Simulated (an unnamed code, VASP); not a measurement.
Two plane-wave programs on Sc3NbO2

File INCAR:

```
SYSTEM = Sc3NbO2
PREC = Accurate
ENCUT = 600
EDIFF = 1E-6
ISMEAR = 0
SIGMA = 0.1
LREAL = .FALSE.
LASPH = .TRUE.
NELM = 150
ALGO = Normal
ISIF = 3
LWAVE = .FALSE.
LCHARG = .FALSE.
ISPIN = 2
MAGMOM = 0 0 0 0 0 0
LORBIT = 11
LMAXMIX = 4
GGA = PE
IBRION = 2
NSW = 90
EDIFFG = -0.04
```

File KPOINTS:

```
Automatic mesh
0
G
  6 6 4
  0 0 0
```

Contents of POSCAR:

```
Sc3NbO2
1.0
    5.2260507700      0.0000000000      0.0000000000
   -2.6130253900      4.5258927300      0.0000000000
    0.0000000000      0.0000000000      3.9697746100
Sc Nb O
3 1 2
Direct
    0.5000000000      0.5000000000      0.5000000000
    0.5000000000      0.0000000000      0.5000000000
    0.0000000000      0.5000000000      0.5000000000
    0.0000000000      0.0000000000      0.0000000000
    0.6666666700      0.3333333300      0.0000000000
    0.3333333300      0.6666666700      0.0000000000
```

Input for the unnamed code:

```yaml
crystal:
  lattice:
    - [5.22605077, 0.0, 0.0]
    - [-2.61302539, 4.52589273, 0.0]
    - [0.0, 0.0, 3.96977461]
  atoms:
    - { symbol: Sc, position: [0.5, 0.5, 0.5] }
    - { symbol: Sc, position: [0.5, 0.0, 0.5] }
    - { symbol: Sc, position: [0.0, 0.5, 0.5] }
    - { symbol: Nb, position: [0.0, 0.0, 0.0] }
    - { symbol: O, position: [0.66666667, 0.33333333, 0.0] }
    - { symbol: O, position: [0.33333333, 0.66666667, 0.0] }
basis:
  ecutwfc: 420
kpoints:
  mp_grid: { grid: [6, 6, 4] }
hamiltonian:
  xc: pbe
scf:
  occupations: { method: gaussian, width: 0.1 }
  lower_state_search: "off"
output:
  forces: true
  stress: true
  eigenvalues: true
  populations: true
magnetization:
  spin_polarized: true
relax:
  adjacent_minimum: "off"
  f_tol: 0.04
  max_steps: 70
  cell: { stress_tol: 0.4 }
```

Change from the starting cell: species swapped into the LaNi2Rh3 type (P6/mmm, No. 191).

Alike in both runs: task relaxation of cell and atoms; functional PBE; k mesh 6 × 6 × 4; occupations gaussian, width 0.1 eV; collinear spin.

|  | VASP | unnamed code |
| --- | --- | --- |
| version | VASP 6.6.1 | unnamed code |
| potentials or method | VASP PAW PBE potentials, release 64 (Sc_sv, Nb_sv, O) | scalar-relativistic, plane waves, PAW |
| plane-wave cutoff (eV) | 600 | 420 |
| valence electrons in the cell | 58 | 58 |

|  | VASP | unnamed code | unnamed code less VASP |
| --- | --- | --- | --- |
| gap on the k mesh at the Fermi level, each at its own relaxed structure (eV) | none | none | - |
| relaxed volume (Å³/atom) | 14.87 | 14.81 | -0.054 |
| relaxed length of the cell vector where the two differ most in proportion (Å) | 2.765 | 2.755 | -0.0095 |

A gap of «none» marks a metal or a gap that the smearing closes. The unnamed code's warnings: no starting moments.

The k mesh is coarse, so the values compare programs but aren't converged.

How long it took:

- unnamed code: 179 s of wall time on 1 thread of an Intel Xeon at 2.7 GHz, started by `dft run input.yaml --threads 1 --pin off --max-ram 2560MiB --backend cpu --events-out ev --progress --plain --runs-dir out`.

Each run was timed once on a host shared with other jobs, which can slow it. The unnamed code's time covers its whole relaxation, of 13 steps. The unnamed code was a development build.
